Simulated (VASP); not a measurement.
# Te2Pb in VASP: a series of runs

The runs below take Te2Pb through single point, with PBE.

All numbers are computed with VASP 6.6.1; they aren't measurements. Logs are shortened: lines on timing, memory, paths and dates and some standing lists are left out, and cuts for length are marked.

## 1. The cell of the first run

It takes space group R-3m (No. 166, trigonal). The conventional cell has a = 4.347 Å, b = 4.347 Å, c = 18.713 Å, α = 90.00°, β = 90.00°, γ = 120.00°. Within 4.4 Å of Pb (site symmetry -3m) lie 8 Te at 3.19 to 4.27 Å and 6 Pb at 4.35 Å. Within 4.4 Å of Te (site symmetry 3m) lie 4 Pb at 3.19 to 4.27 Å and 9 Te at 3.41 to 4.35 Å.

## 2. Single point, PBE

File INCAR:

```
ALGO = Normal
EDIFF = 1E-6
ENCUT = 520
GGA = PE
ISIF = 2
ISMEAR = 0
LASPH = T
LCHARG = F
LREAL = F
LWAVE = F
NBANDS = 20
NELM = 100
PREC = Accurate
SIGMA = 0.05
```

File KPOINTS:

```
k-points
0
Gamma
  10 10 10
```

File POSCAR:

```
Te2Pb
1.0
    2.1732783179      1.2547428218      6.2378068497
   -2.1732783179      1.2547428218      6.2378068497
    0.0000000000     -2.5094856437      6.2378068497
Pb Te
1 2
Direct
    0.0000000000      0.0000000000      0.0000000000
    0.2282444548      0.2282444548      0.2282444548
    0.7717555452      0.7717555452      0.7717555452
```

Potentials or basis: VASP PAW PBE potentials, release 64 (Pb_d, Te).

The run is started by

```bash
cat potpaw_PBE.64/Pb_d/POTCAR potpaw_PBE.64/Te/POTCAR > POTCAR
mpirun -np 1 vasp_std > vasp.out
```

OUTCAR:

```text
EDIFF = 1E-6
   ENCUT = 520
   GGA = PE
   ISIF = 2
   ISMEAR = 0
   LASPH = T
   LREAL = F
   NELM = 100
   PREC = Accurate

 ion  position               nearest neighbor table
   1  0.000  0.000  0.000-   3 3.19   2 3.19   3 3.19   3 3.19   2 3.19   2 3.19
   2  0.228  0.228  0.228-   1 3.19   1 3.19   1 3.19   3 3.41   3 3.41   3 3.41
   3  0.772  0.772  0.772-   1 3.19   1 3.19   1 3.19   2 3.41   2 3.41   2 3.41

  LATTYP: Found a trigonal (rhomboedric) cell.
 ALAT       =     6.7236710575
 COS(alpha) =     0.7910474029

  Lattice vectors:

 A1 = (   2.1732783179,   1.2547428218,   6.2378068497)
 A2 = (  -2.1732783179,   1.2547428218,   6.2378068497)
 A3 = (   0.0000000000,  -2.5094856437,   6.2378068497)

Analysis of symmetry for initial positions (statically):
=====================================================================
 Subroutine PRICEL returns:
 Original cell was already a primitive cell.

 Routine SETGRP: Setting up the symmetry group for a
 trigonal (rhombohedral) supercell.

 Subroutine GETGRP returns: Found 12 space group operations
 (whereof 12 operations were pure point group operations)
 out of a pool of 12 trial point group operations.

The static configuration has the point symmetry D_3d.

Analysis of symmetry for dynamics (positions and initial velocities):
=====================================================================
 Subroutine PRICEL returns:
 Original cell was already a primitive cell.

 Routine SETGRP: Setting up the symmetry group for a
 trigonal (rhombohedral) supercell.

 Subroutine GETGRP returns: Found 12 space group operations
 (whereof 12 operations were pure point group operations)
 out of a pool of 12 trial point group operations.

The dynamic configuration has the point symmetry D_3d.

 Subroutine INISYM returns: Found 12 space group operations
 (whereof 12 operations are pure point group operations),
 and found     1 'primitive' translations

----------------------------------------------------------------------------------------

                                     Primitive cell

  volume of cell :     102.0595

  direct lattice vectors                    reciprocal lattice vectors
     2.173278318  1.254742822  6.237806850     0.230067174  0.132829345  0.053437585
    -2.173278318  1.254742822  6.237806850    -0.230067174  0.132829345  0.053437585
[... 83 lines left out ...]
   LSORBIT =      F    spin-orbit coupling
   LASPH  =      T    aspherical Exc in radial PAW
   ENCUT  =  520.0 eV  38.22 Ry    6.18 a.u.  12.50 12.50 12.50*2*pi/ulx,y,z
   NELM   =    100;   NELMIN=  2; NELMDL= -5     # of ELM steps
   EDIFF  = 0.1E-05   stopping-criterion for ELM
   LREAL  =      F    real-space projection
   EDIFFG = 0.1E-04   stopping-criterion for IOM
   NSW    =      0    number of steps for IOM
   IBRION =     -1    ionic relax: 0-MD 1-quasi-New 2-CG
   NFREE  =      0    steps in history (QN), initial steepest desc. (CG)
   ISIF   =      2    stress and relaxation
   ISYM   =      2    0-nonsym 1-usesym 2-fastsym
   POTIM  = 0.5000    time-step for ionic-motion
   TEBEG  =    0.0;   TEEND  =   0.0 temperature during run
   PSTRESS=    0.0 pullay stress
   NELECT =      26.0000    total number of electrons
   NUPDOWN=      -1.0000    fix difference up-down
   EMIN   =  10.00;   EMAX   =-10.00  energy-range for DOS
   EFERMI =   0.00;   METHOD = LEGACY
   ISMEAR =     0;   SIGMA  =   0.05  broadening in eV -4-tet -1-fermi 0-gaus
   EFERMI_NEDOS =   21; number of points for ismear=-14 and -15
   IALGO  =     38    algorithm
   IMIX   =      4    mixing-type and parameters
     AMIX     =   0.40;   BMIX     =  1.00
     AMIX_MAG =   1.60;   BMIX_MAG =  1.00
  volume/ion in A,a.u.               =      34.02       229.58
  Fermi-wavevector in a.u.,A,eV,Ry     =   1.037803  1.961163 14.653948  1.077035
  Thomas-Fermi vector in A             =   2.172258
   LORBIT       =      0    0 simple, 1 ext, 2 COOP (PROOUT), +10 PAW based schemes
   GGA     = PE    functional components
   LHFCALC =     F    Hartree Fock is set to
   AEXX    =    0.0000 exact exchange contribution
   IVDW    =     0    specifies the selected vdW correction
   LEPSILON=     F    determine dielectric tensor
   LRPA    =     F    only Hartree local field effects (RPA)
 non-spin polarized calculation
 Gauss-broadening in eV      SIGMA  =   0.05
  energy-cutoff  :      520.00
  volume of cell :      102.06
 maximum number of plane-waves:      2771
   NGX = 25   NGY = 25   NGZ = 25

 number of electron      26.0000001 magnetization

 Free energy of the ion-electron system (eV)
  ---------------------------------------------------
  ext. energy  EPLUGINS =         0.00000000
  ---------------------------------------------------
  free energy    TOTEN  =        -9.90111113 eV

  energy without entropy =       -9.89763459  energy(sigma->0) =       -9.89937286

 E-fermi :   5.5183     XC(G=0):  -9.2289

 val. band max:        5.5154256782   @ k =   0.5000   0.5000   0.1000
 cond. band min:       5.5229961488   @ k =   0.2000   0.2000   0.0000
 fundamental gap:      0.0075704706
 Fermi energy:         5.5182722114

 k-point     1 :       0.0000    0.0000    0.0000
  band No.  band energies     occupation
      1     -11.1754      2.00000
      2     -11.1754      2.00000
      3     -11.1482      2.00000
      4     -11.1377      2.00000
      5     -11.1377      2.00000
      6      -6.8341      2.00000
[... 541 lines left out ...]
     19      12.7283      0.00000
     20      13.1530      0.00000

 [... further k-points ...]

------------------------ aborting loop because EDIFF is reached ----------------------------------------

  FORCE on cell =-STRESS in cart. coord.  units (eV):
  Direction    XX          YY          ZZ          XY          YZ          ZX
  --------------------------------------------------------------------------------------
  -------------------------------------------------------------------------------------
  Total       -0.0192490     -0.0192490     -0.0277104      0.0000000      0.0000000      0.0000000
  in kB       -0.3021803     -0.3021803     -0.4350110      0.0000000      0.0000000      0.0000000
  external PRESSURE =      -0.3464572 kB  Pullay stress =       0.0000000 kB

 VOLUME and BASIS-vectors are now :
 -----------------------------------------------------------------------------
  energy-cutoff  :      520.00
  volume of cell :      102.06
      direct lattice vectors                 reciprocal lattice vectors
     2.173278318  1.254742822  6.237806850     0.230067174  0.132829345  0.053437585
    -2.173278318  1.254742822  6.237806850    -0.230067174  0.132829345  0.053437585
     0.000000000 -2.509485644  6.237806850     0.000000000 -0.265658689  0.053437585

 POSITION                                       TOTAL-FORCE (eV/Angst)
 -----------------------------------------------------------------------------------
      0.00000      0.00000      0.00000         0.000000     -0.000000      0.000000
      0.00000     -0.00000      4.27123         0.000000      0.000000     -0.005627
      0.00000     -0.00000     14.44219         0.000000     -0.000000      0.005627
 -----------------------------------------------------------------------------------
    total drift:                                0.000000      0.000000      0.000000

  FREE ENERGIE OF THE ION-ELECTRON SYSTEM (eV)
  ---------------------------------------------------
  free  energy   TOTEN  =        -9.9011111258 eV

  energy  without entropy=       -9.8976345856  energy(sigma->0) =       -9.89937286
```

OSZICAR:

```text
N       E                     dE             d eps       ncg     rms          rms(c)
DAV:   1     0.200417931655E+03    0.20042E+03   -0.11161E+04  4640   0.119E+03
DAV:   2     0.705574629303E+01   -0.19336E+03   -0.18717E+03  4896   0.295E+02
DAV:   3    -0.935768000989E+01   -0.16413E+02   -0.16092E+02  6256   0.933E+01
DAV:   4    -0.990522488233E+01   -0.54754E+00   -0.54288E+00  5840   0.181E+01
DAV:   5    -0.992219265283E+01   -0.16968E-01   -0.16965E-01  6436   0.309E+00    0.630E+00
DAV:   6    -0.989771462446E+01    0.24478E-01   -0.83978E-02  5704   0.268E+00    0.404E+00
DAV:   7    -0.990182881436E+01   -0.41142E-02   -0.42402E-02  5704   0.153E+00    0.196E-01
DAV:   8    -0.990096012751E+01    0.86869E-03   -0.59635E-03  5452   0.752E-01    0.967E-02
DAV:   9    -0.990107271774E+01   -0.11259E-03   -0.53128E-04  5236   0.142E-01    0.440E-02
DAV:  10    -0.990110287875E+01   -0.30161E-04   -0.38840E-05  5524   0.395E-02    0.221E-02
DAV:  11    -0.990111075098E+01   -0.78722E-05   -0.13528E-05  5092   0.244E-02    0.283E-03
DAV:  12    -0.990111112576E+01   -0.37478E-06   -0.74117E-07  3688   0.764E-03
   1 F= -.99011111E+01 E0= -.98993729E+01  d E =-.347654E-02
```

It took 4.3 min on 1 thread of AMD EPYC 9R45 (Zen 5), shared host; peak memory 0.47 GiB.

What came out:

| Item | Value |
| --- | --- |
| Free energy | -9.9011 eV |
| Pressure | 0.0 GPa |
| Largest force | 0.006 eV/Å |
| Band gap on the k mesh | zero (bands 13 and 14 overlap by 0.84 eV) |

Forces in eV/Å, atoms in the order of the input:
```
Pb   0.000  0.000  0.000
Te   0.000  0.000 -0.006
Te   0.000  0.000  0.006
```

Caveat: spin-orbit coupling is left out, which moves the levels of the heavy elements.

## 3. Single point, PBE (atom 1 (Pb) moved 0.12 Å along z)

File INCAR:

```
PREC = Accurate ; ENCUT = 520
EDIFF = 1E-7 ; ISMEAR = 0
SIGMA = 0.05 ; LREAL = False
LASPH = True ; NELM = 80
ALGO = Normal ; ISIF = 2
LWAVE = False ; LCHARG = True
GGA = PE ; LELF = True
LVHAR = True ; NBANDS = 20
```

File KPOINTS:

```
Automatic mesh
0
Gamma
  10 10 10
```

Edit POSCAR of step 2 so:

```diff
@@ -8,3 +8,3 @@
 Direct
-    0.0000000000      0.0000000000      0.0000000000
+    0.0064125102      0.0064125102      0.0064125102
     0.2282444548      0.2282444548      0.2282444548
```

Potentials or basis: VASP PAW PBE potentials, release 64 (Pb_d, Te).

The run is started by

```bash
cat potpaw_PBE.64/Pb_d/POTCAR potpaw_PBE.64/Te/POTCAR > POTCAR
mpirun -np 1 vasp_std > vasp.out
```

OUTCAR:

```text
PREC = Accurate
   ENCUT = 520
   EDIFF = 1E-7
   ISMEAR = 0
   LREAL = False
   LASPH = True
   NELM = 80
   ISIF = 2
   GGA = PE

 ion  position               nearest neighbor table
   1  0.006  0.006  0.006-   3 3.12   3 3.12   3 3.12   2 3.26   2 3.26   2 3.26
   2  0.228  0.228  0.228-   1 3.26   1 3.26   1 3.26   3 3.41   3 3.41   3 3.41
   3  0.772  0.772  0.772-   1 3.12   1 3.12   1 3.12   2 3.41   2 3.41   2 3.41

  LATTYP: Found a trigonal (rhomboedric) cell.
 ALAT       =     6.7236710575
 COS(alpha) =     0.7910474029

  Lattice vectors:

 A1 = (   2.1732783179,   1.2547428218,   6.2378068497)
 A2 = (  -2.1732783179,   1.2547428218,   6.2378068497)
 A3 = (   0.0000000000,  -2.5094856437,   6.2378068497)

Analysis of symmetry for initial positions (statically):
=====================================================================
 Subroutine PRICEL returns:
 Original cell was already a primitive cell.

 Routine SETGRP: Setting up the symmetry group for a
 trigonal (rhombohedral) supercell.

 Subroutine GETGRP returns: Found  6 space group operations
[... 164 lines left out ...]

  energy without entropy =       -9.86476415  energy(sigma->0) =       -9.86652508

 E-fermi :   5.5210     XC(G=0):  -9.2271

 val. band max:        5.5194901359   @ k =  -0.2000   0.2000   0.1000
 cond. band min:       5.5209959070   @ k =   0.5000   0.4000   0.4000
 fundamental gap:      0.0015057711
 Fermi energy:         5.5209673437

 k-point     1 :       0.0000    0.0000    0.0000
  band No.  band energies     occupation
      1     -11.1833      2.00000
      2     -11.1833      2.00000
      3     -11.1552      2.00000
      4     -11.1442      2.00000
      5     -11.1442      2.00000
      6      -6.8671      2.00000
[... 541 lines left out ...]
     19      12.7036      0.00000
     20      13.1755      0.00000

 [... further k-points ...]

------------------------ aborting loop because EDIFF is reached ----------------------------------------

  FORCE on cell =-STRESS in cart. coord.  units (eV):
  Direction    XX          YY          ZZ          XY          YZ          ZX
  --------------------------------------------------------------------------------------
  -------------------------------------------------------------------------------------
  Total        0.1068922      0.1068922      0.0915402     -0.0000000     -0.0000000      0.0000000
  in kB        1.6780443      1.6780443      1.4370407     -0.0000000     -0.0000000      0.0000000
  external PRESSURE =       1.5977098 kB  Pullay stress =       0.0000000 kB

 VOLUME and BASIS-vectors are now :
 -----------------------------------------------------------------------------
  energy-cutoff  :      520.00
  volume of cell :      102.06
      direct lattice vectors                 reciprocal lattice vectors
     2.173278318  1.254742822  6.237806850     0.230067174  0.132829345  0.053437585
    -2.173278318  1.254742822  6.237806850    -0.230067174  0.132829345  0.053437585
     0.000000000 -2.509485644  6.237806850     0.000000000 -0.265658689  0.053437585

 POSITION                                       TOTAL-FORCE (eV/Angst)
 -----------------------------------------------------------------------------------
      0.00000     -0.00000      0.12000         0.000000      0.000000     -0.548124
      0.00000     -0.00000      4.27123         0.000000     -0.000000      0.234111
      0.00000     -0.00000     14.44219         0.000000     -0.000000      0.314013
 -----------------------------------------------------------------------------------
    total drift:                               -0.000000      0.000000      0.000076

  FREE ENERGIE OF THE ION-ELECTRON SYSTEM (eV)
  ---------------------------------------------------
  free  energy   TOTEN  =        -9.8682860018 eV

  energy  without entropy=       -9.8647641510  energy(sigma->0) =       -9.86652508
```

It took 3.9 min on 1 thread of AMD EPYC 9R45 (Zen 5), shared host; peak memory 0.47 GiB.

What came out:

```yaml
Free_energy: -9.8683 eV
Pressure: 0.2 GPa
Largest_force: 0.548 eV/Å
Band_gap_on_the_k_mesh: zero (bands 13 and 14 overlap by 0.83 eV)
```

Forces in eV/Å, atoms in the order of the input:
```
Pb   0.000  0.000 -0.548
Te   0.000  0.000  0.234
Te   0.000  0.000  0.314
```

Levels at points of the mesh, in eV from the Fermi level:
| k point | band 10 | band 11 | band 12 | band 13 | band 14 | band 15 | band 16 | band 17 |
| --- | --- | --- | --- | --- | --- | --- | --- | --- |
| (0.00, 0.00, 0.00) | -1.11 | -1.11 | -0.59 | -0.27 | -0.27 | 2.78 | 2.78 | 3.17 |
| (0.50, 0.00, 0.00) | -2.76 | -2.45 | -1.94 | -1.36 | 0.41 | 2.14 | 4.45 | 4.61 |
| (0.50, 0.50, 0.00) | -2.64 | -2.32 | -1.42 | 0.16 | 0.17 | 2.25 | 2.78 | 3.88 |
| (0.50, 0.50, 0.50) | -1.38 | -1.38 | 0.05 | 0.05 | 1.49 | 2.29 | 3.00 | 3.00 |

Caveat: the cell differs from its parent crystal (atom 1 (Pb) moved 0.12 Å along z); spin-orbit coupling is left out, which moves the levels of the heavy elements.
